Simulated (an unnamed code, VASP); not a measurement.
# Two plane-wave programs on Mg3Si2N

The input INCAR:

```
SYSTEM = Mg3Si2N
PREC = Accurate
ENCUT = 600
EDIFF = 1E-6
ISMEAR = 0
SIGMA = 0.1
LREAL = .False.
LASPH = .True.
NELM = 60
ALGO = Normal
ISIF = 3
LWAVE = .False.
LCHARG = .False.
GGA = PE
IBRION = 2
NSW = 100
EDIFFG = -0.01
```

Contents of KPOINTS:

```
regular mesh
0
Gamma
  14 14 4
  0 0 0
```

Contents of POSCAR:

```
Mg3Si2N
1.0
    2.8043877898      0.0000000000      0.0000000000
    0.0000000000      2.8043877898      0.0000000000
    0.0000000000      0.0000000000     11.1435105427
Mg Si N
3 2 1
Direct
    0.0000000000      0.0000000000      0.0000000000
    0.0000000000      0.0000000000      0.6106369393
    0.0000000000      0.0000000000      0.3893630607
    0.5000000000      0.5000000000      0.8110738573
    0.5000000000      0.5000000000      0.1889261427
    0.5000000000      0.5000000000      0.5000000000
```

Input for the unnamed code:

```yaml
crystal:
  lattice:
    - [2.8043877898, 0.0, 0.0]
    - [0.0, 2.8043877898, 0.0]
    - [0.0, 0.0, 11.1435105427]
  atoms:
    - { symbol: Mg, position: [0.0, 0.0, 0.0] }
    - { symbol: Mg, position: [0.0, 0.0, 0.6106369393] }
    - { symbol: Mg, position: [0.0, 0.0, 0.3893630607] }
    - { symbol: Si, position: [0.5, 0.5, 0.8110738573] }
    - { symbol: Si, position: [0.5, 0.5, 0.1889261427] }
    - { symbol: "N", position: [0.5, 0.5, 0.5] }
basis:
  ecutwfc: 420
kpoints:
  mp_grid: { grid: [14, 14, 4] }
hamiltonian:
  xc: pbe
scf:
  occupations: { method: gaussian, width: 0.1 }
output:
  forces: true
  stress: true
  eigenvalues: true
relax:
  adjacent_minimum: "off"
  f_tol: 0.01
  max_steps: 80
  cell: { stress_tol: 0.05 }
```

Change from the starting cell: species swapped into the MgSc3Ru2 type (P4/mmm, No. 123).

Alike in both runs: task relaxation of cell and atoms; functional PBE; k mesh 14 × 14 × 4; occupations gaussian, width 0.1 eV; no spin polarisation.

|  | VASP | unnamed code |
| --- | --- | --- |
| version | VASP 6.6.1 | unnamed code |
| potentials or method | VASP PAW PBE potentials, release 64 (Mg, Si, N) | scalar-relativistic, plane waves, PAW |
| plane-wave cutoff (eV) | 600 | 420 |
| valence electrons in the cell | 19 | 43 |

VASP gave:

- gap on the k mesh at the Fermi level, each at its own relaxed structure (eV): none
- relaxed volume (Å³/atom): 14.61
- relaxed length of the cell vector where the two differ most in proportion (Å): 11.090

Task: Which values does the unnamed code return?

Result: gap on the k mesh at the Fermi level, each at its own relaxed structure (eV): none; relaxed volume (Å³/atom): 14.66; relaxed length of the cell vector where the two differ most in proportion (Å): 11.105.

A gap of «none» marks a metal or a gap that the smearing closes. VASP's potentials hold 19 valence electrons a cell and the unnamed code's 43, so a difference there can come from the potentials and not from the codes.

Time and hardware:

|  | unnamed code | VASP |
| --- | --- | --- |
| wall time | 118 s | not given |
| run on | 1 thread | 1 core |
| processor | Intel Xeon at 2.5 GHz (Skylake/Cascade Lake) | AMD EPYC 9R45 (Zen 5) |
| launch command | `dft run input.yaml --threads 1 --pin off --max-ram 2560MiB --backend cpu --events-out ev --progress --plain --runs-dir out` | `mpirun -np 1 vasp_std > vasp.out` |

Each time is that of a single run on a host shared with other jobs, which can slow it. The unnamed code's time covers its whole relaxation, of 5 steps. The unnamed code was a development build.
